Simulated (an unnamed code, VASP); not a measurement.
## Ca3ZrN3: VASP beside the unnamed code

```
Ca Zr N
1.0
     4.94756    0.00000    0.00000
     0.00000    4.94756    0.00000
     0.00000    0.00000    4.94756
Ca Zr N
3 1 3
Direct
  0.00000 0.50000 0.50000
  0.50000 0.00000 0.50000
  0.50000 0.50000 0.00000
  0.00000 0.00000 0.00000
  0.50000 0.00000 0.00000
  0.00000 0.50000 0.00000
  0.00000 0.00000 0.50000
```

Alike in both runs: task relaxation of cell and atoms; functional PBE; k mesh 3 × 3 × 3; occupations gaussian, width 0.15 eV; no spin polarisation.

|  | VASP | unnamed code |
| --- | --- | --- |
| version | VASP 6.6.1 | unnamed code |
| potentials or method | VASP PAW PBE potentials, release 64 (Ca_sv, Zr_sv, N) | scalar-relativistic, plane waves, PAW |
| plane-wave cutoff (eV) | 600 | 420 |
| valence electrons in the cell | 57 | 57 |

|  | VASP | unnamed code | unnamed code less VASP |
| --- | --- | --- | --- |
| gap on the k mesh at the Fermi level, each at its own relaxed structure (eV) | none | none | - |
| relaxed volume (Å³/atom) | 15.82 | 15.80 | -0.020 |
| relaxed length of the cell vector where the two differ most in proportion (Å) | 4.803 | 4.801 | -0.0020 |

A gap of «none» marks a metal or a gap that the smearing closes.

The k mesh is coarse, so the values compare programs but aren't converged.

Time and hardware:

|  | VASP | unnamed code |
| --- | --- | --- |
| wall time | not given | 7.5 s |
| run on | 1 core | 1 thread |
| processor | AMD EPYC 9R45 (Zen 5) | AMD EPYC 7R43 (Zen 3) |
| launch command | `mpirun -np 1 vasp_std > vasp.out` | `dft run input.yaml --threads 1 --pin off --max-ram 2560MiB --backend cpu --events-out ev --progress --plain --runs-dir out` |

Each run was timed once on a shared host, so it is rough. The unnamed code's time covers its whole relaxation, of 5 steps. The unnamed code was a development build.
